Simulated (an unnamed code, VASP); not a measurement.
## SbAsN2 in VASP and in the unnamed code

```
Sb As N
1.0
     3.04769    0.00000    0.00000
     0.00000    3.04769    0.00000
     0.00000    0.00000    6.31840
Sb As N
1 1 2
Direct
  0.00000 0.00000 0.00000
  0.50000 0.50000 0.50000
  0.50000 0.50000 0.80968
  0.50000 0.50000 0.19032
```

Alike in both runs: functional PBE; k mesh 16 × 16 × 8; occupations gaussian, width 0.1 eV; no spin polarisation.

The unnamed code relaxed the structure, and its values are those at the end. VASP's run is a single point on that final structure, the one shown.

|  | VASP | unnamed code |
| --- | --- | --- |
| version | VASP 6.6.1 | unnamed code |
| potentials or method | VASP PAW PBE potentials, release 64 (Sb, As, N) | scalar-relativistic, plane waves, PAW |
| plane-wave cutoff (eV) | 520 | 420 |
| valence electrons in the cell | 20 | 40 |

The unnamed code gave:

- gap on the k mesh at the Fermi level (eV): none
- pressure (GPa): 0.0
- rms of the force components (eV/Å): 0.000

Q: Which values does VASP return?

A: gap on the k mesh at the Fermi level (eV): none; pressure (GPa): -0.4; rms of the force components (eV/Å): 0.038.

A gap of «none» marks a metal or a gap that the smearing closes. The functional is the same, so the differences come from potentials, cutoffs and numerics. VASP's potentials hold 20 valence electrons a cell and the unnamed code's 40, so a difference there can come from the potentials and not from the codes.

Neither program's run includes spin-orbit coupling.

Cost of the runs:

- unnamed code: 206 s of wall time on 1 thread of an Intel Xeon at 2.7 GHz, started by `dft run input.yaml --threads 1 --pin off --max-ram 2560MiB --backend cpu --events-out ev --progress --plain --runs-dir out`.

Each time is that of a single run on a shared host, so it is rough. The unnamed code's time covers its whole relaxation, of 10 steps. The unnamed code was a development build. These times show the scale of the cost.
